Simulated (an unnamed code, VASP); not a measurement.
**KBr in VASP and in the unnamed code**

File INCAR:

```
SYSTEM = KBr
PREC     = Accurate       ! precision mode
ENCUT    = 600            ! plane-wave cutoff, eV
EDIFF    = 1E-6           ! SCF threshold, eV
ISMEAR   = -1             ! smearing method
SIGMA    = 0.05           ! smearing width, eV
LREAL    = .False.        ! projectors in reciprocal space
LASPH    = .True.         ! aspherical terms in the spheres
NELM     = 80             ! most SCF steps
ALGO     = Normal         ! electronic algorithm
ISIF     = 3              ! what is computed and relaxed
LWAVE    = .False.        ! write WAVECAR
LCHARG   = .False.        ! write CHGCAR
GGA      = RP             ! functional
IBRION   = 2              ! ionic algorithm
NSW      = 80             ! ionic steps
EDIFFG   = -0.02          ! ionic threshold
```

File KPOINTS:

```
regular mesh
0
Gamma
  7 7 7
  0 0 0
```

File POSCAR:

```
KBr
1.0
    0.0000000000      3.3000000000      3.3000000000
    3.3000000000      0.0000000000      3.3000000000
    3.3000000000      3.3000000000      0.0000000000
Br K
1 1
Direct
    0.5000000000      0.5000000000      0.5000000000
    0.0000000000      0.0000000000      0.0000000000
```

The input input.yaml:

```yaml
crystal:
  lattice:
    - [0.0, 3.3, 3.3]
    - [3.3, 0.0, 3.3]
    - [3.3, 3.3, 0.0]
  atoms:
    - { symbol: Br, position: [0.5, 0.5, 0.5] }
    - { symbol: K, position: [0.0, 0.0, 0.0] }
kpoints:
  mp_grid: { grid: [7, 7, 7] }
scf:
  occupations: { method: fermi_dirac, width: 0.05 }
hamiltonian:
  xc: rpbe
  pseudopotentials: { kind: all_electron, lapw: { basis_error: 0.001 } }
output:
  forces: true
  stress: true
relax:
  f_tol: 0.02
  max_steps: 60
  cell: {}
```

Alike in both runs: task relaxation of cell and atoms; functional RPBE; k mesh 7 × 7 × 7; occupations fermi-dirac, width 0.05 eV; no spin polarisation.

|  | VASP | unnamed code |
| --- | --- | --- |
| version | VASP 6.6.1 | unnamed code |
| potentials or method | VASP PAW PBE potentials, release 64 (Br, K_sv), cutoff 600 eV | all-electron LAPW, scalar-relativistic |

```tsv
	VASP	unnamed code	unnamed code less VASP
relaxed volume (Å³/atom)	41.52	41.41	-0.110
relaxed cell length with the largest relative difference (Å)	4.897	4.893	-0.0043
```

VASP's potentials were made for PBE, not for RPBE. The unnamed code ran all-electron here, and VASP with PAW potentials.

Noted on VASP's run: the volume moved by over 15 %. Noted on the unnamed code's run: the volume moved by over 15 %.

Run times:

|  | VASP | unnamed code |
| --- | --- | --- |
| wall time | not given | 11 s |
| run on | 1 core | 1 thread |
| processor | AMD EPYC 9R45 (Zen 5) | Intel Xeon Platinum 8175M (Skylake/Cascade Lake) |
| launch command | `mpirun -np 1 vasp_std > vasp.out` | `dft run input.yaml --threads 1 --pin off --max-ram 3072MiB --backend cpu --events-out ev --progress --plain --runs-dir out` |

Each time is that of a single run on a host shared with other jobs, which can slow it. The unnamed code's time covers its whole relaxation, of 5 steps. The unnamed code was a development build.
